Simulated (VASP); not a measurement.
Here is a VASP 6.6.1 calculation.

POSCAR

```
BP
1.0
    0.0000000000      2.1554244706      2.1554244706
    2.1554244706      0.0000000000      2.1554244706
    2.1554244706      2.1554244706      0.0000000000
B P
1 1
Direct
    0.0000000000      0.0000000000      0.0000000000
    0.5000000000      0.5000000000      0.5000000000
```

INCAR.step1

```
PREC     = Accurate       # precision mode
ENCUT    = 520            # plane-wave cutoff, eV
EDIFF    = 1E-5           # SCF threshold, eV
ISMEAR   = -1             # smearing method
SIGMA    = 0.02           # smearing width, eV
LREAL    = F              # projectors in reciprocal space
LASPH    = T              # aspherical terms in the spheres
NELM     = 300            # most SCF steps
ALGO     = All            # electronic algorithm
ISIF     = 2              # what is computed and relaxed
LWAVE    = T              # write WAVECAR
LCHARG   = F              # write CHGCAR
GGA      = PE             # functional
NBANDS   = 11             # bands
GGA_COMPAT= F            
ISEARCH  = 1            
KPAR     = 4
```

Contents of INCAR.step2:

```
PREC     = Accurate       # precision mode
ENCUT    = 520            # plane-wave cutoff, eV
EDIFF    = 1E-6           # SCF threshold, eV
ISMEAR   = -1             # smearing method
SIGMA    = 0.02           # smearing width, eV
LREAL    = F              # projectors in reciprocal space
LASPH    = T              # aspherical terms in the spheres
NELM     = 300            # most SCF steps
ALGO     = All            # electronic algorithm
ISIF     = 2              # what is computed and relaxed
LWAVE    = F              # write WAVECAR
LCHARG   = F              # write CHGCAR
GGA      = PE             # functional
LHFCALC  = T              # exact exchange
HFSCREEN = 0.2079         # screening, 1/A
PRECFOCK = Normal       
IVDW     = 12             # dispersion correction
VDW_S6   = 1.0          
VDW_S8   = 2.31         
VDW_A1   = 0.383        
VDW_A2   = 5.685        
ISTART   = 1            
NBANDS   = 11             # bands
GGA_COMPAT= F            
ISEARCH  = 1            
KPAR     = 4
```

Contents of KPOINTS:

```
Automatic mesh
0
Gamma
  4 4 4
```

Potentials or basis: VASP PAW PBE potentials, release 64 (B, P).

Command:

```sh
$ cat potpaw_PBE.64/B/POTCAR potpaw_PBE.64/P/POTCAR > POTCAR
$ cp INCAR.step1 INCAR
$ mpirun -np 4 vasp_std > vasp.out
$ cp INCAR.step2 INCAR
$ mpirun -np 4 vasp_std > vasp.out
```

Problem. Estimate the band gap on the k mesh.

Solution. Zero (bands 4 and 5 overlap by 3.87 eV).

Problem. Estimate the dispersion energy per atom.

Solution. -0.392 eV.

Problem. Estimate the pressure.

Solution. -10.1 GPa.

Caveat: the k points lie up to 0.63 Å⁻¹ apart, too coarse for converged energies and pressures of a metal; the structure was generated, so it needn't be the stable form of BP; the PAW data sets were made with another functional, which shifts forces and pressure a little.

Cost: the HSE06+D3(BJ) single point behind this (2 atoms in its input) took 2.1 min of wall time on 4 MPI ranks of Intel Xeon Platinum 8259CL (Skylake/Cascade Lake). The host was shared with other jobs.
